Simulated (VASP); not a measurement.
# HfO2 (Fm-3m) in VASP: a series of runs

Runs on HfO2. Level: PBE. Tasks: relaxation of the atoms, single point.

All numbers are computed with VASP 6.6.1; they aren't measurements. Logs are shortened: lines on timing, memory, paths and dates and some standing lists are left out, and cuts for length are marked.

## (1) The cell of the first run

It takes space group Fm-3m (No. 225, cubic). Conventional cell: a = 5.115 Å, b = 5.115 Å, c = 5.115 Å, α = 90.00°, β = 90.00°, γ = 90.00°. Hf (site symmetry m-3m) has 8 O at 2.21 Å within 2.9 Å. Within 2.9 Å of O (site symmetry -43m) lie 4 Hf at 2.21 Å and 6 O at 2.56 Å.

## (2) Relaxation of the atoms, PBE

The input, INCAR:

```
ALGO = Normal
EDIFF = 1E-7
EDIFFG = -0.02
ENCUT = 520
GGA = PE
GGA_COMPAT = F
IBRION = 2
ISIF = 2
ISMEAR = -1
LASPH = T
LCHARG = F
LREAL = F
LWAVE = F
NELM = 120
NELMIN = 4
NSW = 80
PREC = Accurate
SIGMA = 0.02
```

The input, KPOINTS:

```
k-points
0
Gamma
  6 6 6
```

The input, POSCAR:

```
HfO2
1.0
    0.0000000000      2.5575000000      2.5575000000
    2.5575000000      0.0000000000      2.5575000000
    2.5575000000      2.5575000000      0.0000000000
Hf O
1 2
Direct
    0.0000000000      0.0000000000      0.0000000000
    0.2500000000      0.2500000000      0.2500000000
    0.7500000000      0.7500000000      0.7500000000
```

Potentials or basis: VASP PAW PBE potentials, release 64 (Hf_pv, O).

Command:

```bash
$ cat potpaw_PBE.64/Hf_pv/POTCAR potpaw_PBE.64/O/POTCAR > POTCAR
$ mpirun -np 1 vasp_std > vasp.out
```

OUTCAR:

```text
EDIFF = 1E-7
   EDIFFG = -0.02
   ENCUT = 520
   GGA = PE
   IBRION = 2
   ISIF = 2
   ISMEAR = -1
   LASPH = T
   LREAL = F
   NELM = 120
   NELMIN = 4
   NSW = 80
   PREC = Accurate

 ion  position               nearest neighbor table
   1  0.000  0.000  0.000-   3 2.21   3 2.21   3 2.21   2 2.21   3 2.21   2 2.21   2 2.21   2 2.21

   2  0.250  0.250  0.250-   1 2.21   1 2.21   1 2.21   1 2.21
   3  0.750  0.750  0.750-   1 2.21   1 2.21   1 2.21   1 2.21

  LATTYP: Found a face centered cubic cell.
 ALAT       =     5.1150000000

  Lattice vectors:

 A1 = (   0.0000000000,   2.5575000000,   2.5575000000)
 A2 = (   2.5575000000,   0.0000000000,   2.5575000000)
 A3 = (   2.5575000000,   2.5575000000,   0.0000000000)

Analysis of symmetry for initial positions (statically):
=====================================================================
 Subroutine PRICEL returns:
 Original cell was already a primitive cell.

 Routine SETGRP: Setting up the symmetry group for a
 face centered cubic supercell.

 Subroutine GETGRP returns: Found 48 space group operations
 (whereof 48 operations were pure point group operations)
 out of a pool of 48 trial point group operations.

The static configuration has the point symmetry O_h .

Analysis of symmetry for dynamics (positions and initial velocities):
=====================================================================
 Subroutine PRICEL returns:
 Original cell was already a primitive cell.

 Routine SETGRP: Setting up the symmetry group for a
 face centered cubic supercell.

 Subroutine GETGRP returns: Found 48 space group operations
 (whereof 48 operations were pure point group operations)
 out of a pool of 48 trial point group operations.

The dynamic configuration has the point symmetry O_h .

 Subroutine INISYM returns: Found 48 space group operations
 (whereof 48 operations are pure point group operations),
 and found     1 'primitive' translations

----------------------------------------------------------------------------------------

                                     Primitive cell

  volume of cell :      33.4562

  direct lattice vectors                    reciprocal lattice vectors
     0.000000000  2.557500000  2.557500000    -0.195503421  0.195503421  0.195503421
     2.557500000  0.000000000  2.557500000     0.195503421 -0.195503421  0.195503421
     2.557500000  2.557500000  0.000000000     0.195503421  0.195503421 -0.195503421

  length of vectors
     3.616851186  3.616851186  3.616851186     0.338621859  0.338621859  0.338621859

  position of ions in fractional coordinates (direct lattice)
     0.000000000  0.000000000  0.000000000
     0.250000000  0.250000000  0.250000000
     0.750000000  0.750000000  0.750000000

  ion indices of the primitive-cell ions
   primitive index   ion index
                 1           1
                 2           2
                 3           3

----------------------------------------------------------------------------------------

 KPOINTS: k-points

Automatic generation of k-mesh.
 Grid dimensions read from file:
 generate k-points for:    6    6    6

 Generating k-lattice:

  Cartesian coordinates                     Fractional coordinates (reciprocal lattice)
    -0.032583904  0.032583904  0.032583904     0.166666667  0.000000000  0.000000000
     0.032583904 -0.032583904  0.032583904     0.000000000  0.166666667  0.000000000
     0.032583904  0.032583904 -0.032583904     0.000000000  0.000000000  0.166666667

  Length of vectors
     0.056436976  0.056436976  0.056436976

  Shift w.r.t. Gamma in fractional coordinates (k-lattice)
     0.000000000  0.000000000  0.000000000

 Subroutine IBZKPT returns following result:
 ===========================================

 Found     16 irreducible k-points:

 Following reciprocal coordinates:
            Coordinates               Weight
  0.000000  0.000000  0.000000      1.000000
  0.166667  0.000000  0.000000      8.000000
  0.333333  0.000000  0.000000      8.000000
  0.500000  0.000000  0.000000      4.000000
  0.166667  0.166667  0.000000      6.000000
  0.333333  0.166667  0.000000     24.000000
[... 8 lines left out ...]
 -0.333333  0.333333  0.166667     24.000000
 -0.333333  0.500000  0.166667     12.000000
   k-points           NKPTS =     16   k-points in BZ     NKDIM =     16   number of bands    NBANDS=     15
   number of dos      NEDOS =    301   number of ions     NIONS =      3
   total plane-waves  NPLWV =  21952
   dimension x,y,z NGX =    28 NGY =   28 NGZ =   28
   dimension x,y,z NGXF=    56 NGYF=   56 NGZF=   56
   ions per type =               1   2
   NGX,Y,Z   is equivalent  to a cutoff of  12.87, 12.87, 12.87 a.u.
   NGXF,Y,Z  is equivalent  to a cutoff of  25.74, 25.74, 25.74 a.u.
 SYSTEM =  unknown system
   PREC   = accura    normal or accurate (medium, high low for compatibility)
   ISTART =      0    job   : 0-new  1-cont  2-samecut
   ICHARG =      2    charge: 1-file 2-atom 10-const
   ISPIN  =      1    spin polarized calculation?
   LNONCOLLINEAR =      F non collinear calculations
   LSORBIT =      F    spin-orbit coupling
   LASPH  =      T    aspherical Exc in radial PAW
   ENCUT  =  520.0 eV  38.22 Ry    6.18 a.u.   6.72  6.72  6.72*2*pi/ulx,y,z
   NELM   =    120;   NELMIN=  4; NELMDL= -5     # of ELM steps
   EDIFF  = 0.1E-06   stopping-criterion for ELM
   LREAL  =      F    real-space projection
   EDIFFG = -.2E-01   stopping-criterion for IOM
   NSW    =     80    number of steps for IOM
   IBRION =      2    ionic relax: 0-MD 1-quasi-New 2-CG
   NFREE  =      1    steps in history (QN), initial steepest desc. (CG)
   ISIF   =      2    stress and relaxation
   ISYM   =      2    0-nonsym 1-usesym 2-fastsym
   POTIM  = 0.5000    time-step for ionic-motion
   TEBEG  =    0.0;   TEEND  =   0.0 temperature during run
   PSTRESS=    0.0 pullay stress
   NELECT =      22.0000    total number of electrons
   NUPDOWN=      -1.0000    fix difference up-down
   EMIN   =  10.00;   EMAX   =-10.00  energy-range for DOS
   EFERMI =   0.00;   METHOD = LEGACY
   ISMEAR =    -1;   SIGMA  =   0.02  broadening in eV -4-tet -1-fermi 0-gaus
   EFERMI_NEDOS =   21; number of points for ismear=-14 and -15
   IALGO  =     38    algorithm
   IMIX   =      4    mixing-type and parameters
     AMIX     =   0.40;   BMIX     =  1.00
     AMIX_MAG =   1.60;   BMIX_MAG =  1.00
  volume/ion in A,a.u.               =      11.15        75.26
  Fermi-wavevector in a.u.,A,eV,Ry     =   1.423607  2.690227 27.574337  2.026657
  Thomas-Fermi vector in A             =   2.544186
   LORBIT       =      0    0 simple, 1 ext, 2 COOP (PROOUT), +10 PAW based schemes
   GGA     = PE    functional components
   LHFCALC =     F    Hartree Fock is set to
   AEXX    =    0.0000 exact exchange contribution
   IVDW    =     0    specifies the selected vdW correction
   LEPSILON=     F    determine dielectric tensor
   LRPA    =     F    only Hartree local field effects (RPA)
 conjugate gradient relaxation of ions
 non-spin polarized calculation
  energy-cutoff  :      520.00
  volume of cell :       33.46
 maximum number of plane-waves:       934
   NGX = 13   NGY = 13   NGZ = 13

 number of electron      21.9999993 magnetization

 Free energy of the ion-electron system (eV)
  ---------------------------------------------------
  ext. energy  EPLUGINS =         0.00000000
  ---------------------------------------------------
  free energy    TOTEN  =       -30.23360211 eV

  energy without entropy =      -30.23360211  energy(sigma->0) =      -30.23360211

 E-fermi :   4.4953     XC(G=0): -11.6973

 val. band max:        4.0547047033   @ k =   0.5000   0.5000   0.0000
 cond. band min:       7.7840917270   @ k =   0.5000   0.5000   0.0000
 fundamental gap:      3.7293870238
 Fermi energy:         4.4952552935

 k-point     1 :       0.0000    0.0000    0.0000
  band No.  band energies     occupation
      1     -25.7560      2.00000
      2     -25.7560      2.00000
      3     -25.7560      2.00000
      4     -14.5138      2.00000
      5     -11.6117      2.00000
      6      -1.1272      2.00000
      7      -1.1272      2.00000
      8      -1.1272      2.00000
      9       3.4605      2.00000
     10       3.4605      2.00000
     11       3.4605      2.00000
     12       7.8696      0.00000
     13       7.8696      0.00000
     14       9.6795      0.00000
     15      14.1456      0.00000

 k-point     2 :       0.1667    0.0000    0.0000
  band No.  band energies     occupation
      1     -25.8561      2.00000
      2     -25.7671      2.00000
      3     -25.7671      2.00000
      4     -14.1815      2.00000
      5     -11.8754      2.00000
      6      -0.8772      2.00000
      7      -0.8772      2.00000
      8      -0.4570      2.00000
      9       2.7181      2.00000
     10       3.0197      2.00000
     11       3.0197      2.00000
     12       8.2971      0.00000
     13       8.2971      0.00000
     14      10.6331      0.00000
     15      13.1588      0.00000

 k-point     3 :       0.3333    0.0000    0.0000
  band No.  band energies     occupation
      1     -26.0462      2.00000
      2     -25.7892      2.00000
      3     -25.7892      2.00000
      4     -13.5484      2.00000
      5     -12.2644      2.00000
      6      -0.3629      2.00000
      7      -0.3629      2.00000
      8       0.8127      2.00000
      9       1.5624      2.00000
     10       2.4258      2.00000
     11       2.4258      2.00000
     12       8.6428      0.00000
     13       8.6428      0.00000
     14      10.7495      0.00000
     15      13.2461      0.00000
[... 199 lines left out ...]
 k-point    15 :      -0.3333    0.3333    0.1667
  band No.  band energies     occupation
      1     -26.0533      2.00000
      2     -25.9621      2.00000
      3     -25.8419      2.00000
      4     -12.8255      2.00000
      5     -12.5735      2.00000
      6      -0.7756      2.00000
      7      -0.7366      2.00000
      8       1.0125      2.00000
      9       1.7159      2.00000
     10       2.8543      2.00000
     11       3.2987      2.00000
     12       8.6292      0.00000
     13       9.0407      0.00000
     14      10.8608      0.00000
     15      11.4440      0.00000

 k-point    16 :      -0.3333    0.5000    0.1667
  band No.  band energies     occupation
      1     -26.0872      2.00000
      2     -25.9404      2.00000
      3     -25.8664      2.00000
      4     -12.7391      2.00000
      5     -12.5736      2.00000
      6      -1.6615      2.00000
      7      -0.2381      2.00000
      8       1.0913      2.00000
      9       2.0462      2.00000
     10       2.6690      2.00000
     11       3.9087      2.00000
     12       8.4331      0.00000
     13       9.2728      0.00000
     14      10.6327      0.00000
     15      11.3061      0.00000

------------------------ aborting loop because EDIFF is reached ----------------------------------------

  FORCE on cell =-STRESS in cart. coord.  units (eV):
  Direction    XX          YY          ZZ          XY          YZ          ZX
  --------------------------------------------------------------------------------------
  -------------------------------------------------------------------------------------
  Total       -1.2525648     -1.2525648     -1.2525648      0.0000000      0.0000000      0.0000000
  in kB      -59.9837845    -59.9837845    -59.9837845      0.0000000      0.0000000      0.0000000
  external PRESSURE =     -59.9837845 kB  Pullay stress =       0.0000000 kB

 VOLUME and BASIS-vectors are now :
 -----------------------------------------------------------------------------
  energy-cutoff  :      520.00
  volume of cell :       33.46
      direct lattice vectors                 reciprocal lattice vectors
     0.000000000  2.557500000  2.557500000    -0.195503421  0.195503421  0.195503421
     2.557500000  0.000000000  2.557500000     0.195503421 -0.195503421  0.195503421
     2.557500000  2.557500000  0.000000000     0.195503421  0.195503421 -0.195503421

 POSITION                                       TOTAL-FORCE (eV/Angst)
 -----------------------------------------------------------------------------------
      0.00000      0.00000      0.00000         0.000000      0.000000      0.000000
      1.27875      1.27875      1.27875         0.000000      0.000000     -0.000000
      3.83625      3.83625      3.83625        -0.000000     -0.000000      0.000000
 -----------------------------------------------------------------------------------
    total drift:                                0.000000      0.000000      0.000000

  FREE ENERGIE OF THE ION-ELECTRON SYSTEM (eV)
  ---------------------------------------------------
  free  energy   TOTEN  =       -30.2336021077 eV

  energy  without entropy=      -30.2336021077  energy(sigma->0) =      -30.23360211

 reached required accuracy - stopping structural energy minimisation
```

Wall time 16 s (1 thread of Intel Xeon 8481C, shared host); peak memory 0.16 GiB.

Results:

```yaml
Free_energy: -30.2336 eV
Pressure_after_relaxing: -6.0 GPa
Band_gap_on_the_k_mesh: 3.73 eV
```

Final structure:
```yaml
crystal:
  lattice:
    - [0.00000, 2.55750, 2.55750]
    - [2.55750, 0.00000, 2.55750]
    - [2.55750, 2.55750, 0.00000]
  atoms:
    - { symbol: Hf, position: [0.00000, 0.00000, 0.00000] }
    - { symbol: O, position: [0.25000, 0.25000, 0.25000] }
    - { symbol: O, position: [0.75000, 0.75000, 0.75000] }
```

Caveat: the relaxation stopped at its first step, so nothing moved; spin-orbit coupling is left out, which moves the levels of the heavy elements.

## (3) Single point, PBE

The input, INCAR:

```
PREC     = Accurate       # precision mode
ENCUT    = 600            # plane-wave cutoff, eV
EDIFF    = 1E-6           # SCF threshold, eV
ISMEAR   = -1             # smearing method
SIGMA    = 0.02           # smearing width, eV
LREAL    = F              # projectors in reciprocal space
LASPH    = T              # aspherical terms in the spheres
NELM     = 120            # most SCF steps
ALGO     = Normal         # electronic algorithm
ISIF     = 2              # what is computed and relaxed
LWAVE    = F              # write WAVECAR
LCHARG   = F              # write CHGCAR
GGA      = PE             # functional
NBANDS   = 18             # bands
GGA_COMPAT= F
```

The input, KPOINTS:

```
regular mesh
0
Gamma
  6 6 6
```

POSCAR is that of step 2.

Potentials or basis: VASP PAW PBE potentials, release 64 (Hf_pv, O).

Command:

```bash
$ cat potpaw_PBE.64/Hf_pv/POTCAR potpaw_PBE.64/O/POTCAR > POTCAR
$ mpirun -np 1 vasp_std > vasp.out
```

Run time: 18 s. Hardware: 1 thread of Intel Xeon 8481C, shared host; peak memory 0.17 GiB.

The run converged. Its results:

* Free energy: -30.2389 eV
* Pressure: -6.2 GPa
* Band gap on the k mesh: 3.73 eV

Levels at points of the mesh, in eV from the valence-band top:
| k point | band 9 | band 10 | band 11 | band 12 | band 13 | band 14 |
| --- | --- | --- | --- | --- | --- | --- |
| (0.00, 0.00, 0.00) | -0.59 | -0.59 | -0.59 | 3.82 | 3.82 | 5.63 |
| (0.50, 0.00, 0.00) | -2.67 | -1.80 | -1.80 | 4.51 | 4.51 | 6.74 |
| (0.50, 0.50, 0.00) | -1.48 | -1.48 | 0.00 | 3.73 | 5.36 | 6.40 |

Caveat: the cell stands under tension; spin-orbit coupling is left out, which moves the levels of the heavy elements.
